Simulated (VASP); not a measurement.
A run of VASP 6.6.1:

The input POSCAR:

```
ZnSe
1.0
    0.0000000000      2.8324430000      2.8324430000
    2.8324430000      0.0000000000      2.8324430000
    2.8324430000      2.8324430000      0.0000000000
Zn Se
1 1
Direct
    0.0000000000      0.0000000000      0.0000000000
    0.7500000000      0.7500000000      0.7500000000
```

Contents of INCAR.step1:

```
SYSTEM = ZnSe
PREC = Accurate ; ENCUT = 550
ISMEAR = 0 ; SIGMA = 0.02
LREAL = .False. ; LASPH = .True.
NELM = 120 ; GGA = PE
ALGO = Normal ; EDIFF = 1E-5
LWAVE = .True. ; LCHARG = .False.
GGA_COMPAT = .False. ; IBRION = 2
ISIF = 3 ; EDIFFG = -0.005
NELMIN = 4 ; NSW = 100
```

File INCAR.step2:

```
SYSTEM = ZnSe
PREC = Accurate ; ENCUT = 550
EDIFF = 1E-7 ; ISMEAR = 0
SIGMA = 0.02 ; LREAL = .False.
LASPH = .True. ; NELM = 120
ALGO = Normal ; ISIF = 3
LWAVE = .False. ; LCHARG = .False.
METAGGA = R2SCAN ; LMIXTAU = .True.
IBRION = 2 ; NSW = 70
EDIFFG = -0.02 ; ISTART = 1
GGA_COMPAT = .False. ; NELMIN = 4
```

The input KPOINTS:

```
regular mesh
0
Gamma
  8 8 8
  0 0 0
```

Potentials or basis: VASP PAW PBE potentials, release 64 (Zn, Se).

Command:

```bash
$ cat potpaw_PBE.64/Zn/POTCAR potpaw_PBE.64/Se/POTCAR > POTCAR
$ cp INCAR.step1 INCAR
$ mpirun -np 1 vasp_std > vasp.out
$ cp INCAR.step2 INCAR
$ mpirun -np 1 vasp_std > vasp.out
```

Hardware: 1 thread of Intel Xeon 8481C, with other jobs on the host.

Estimate the wall time of this run.

Wall time 2.7 min on 1 thread of Intel Xeon 8481C (shared host), peak memory 0.19 GiB. Counts: k points 29, ion steps 1.
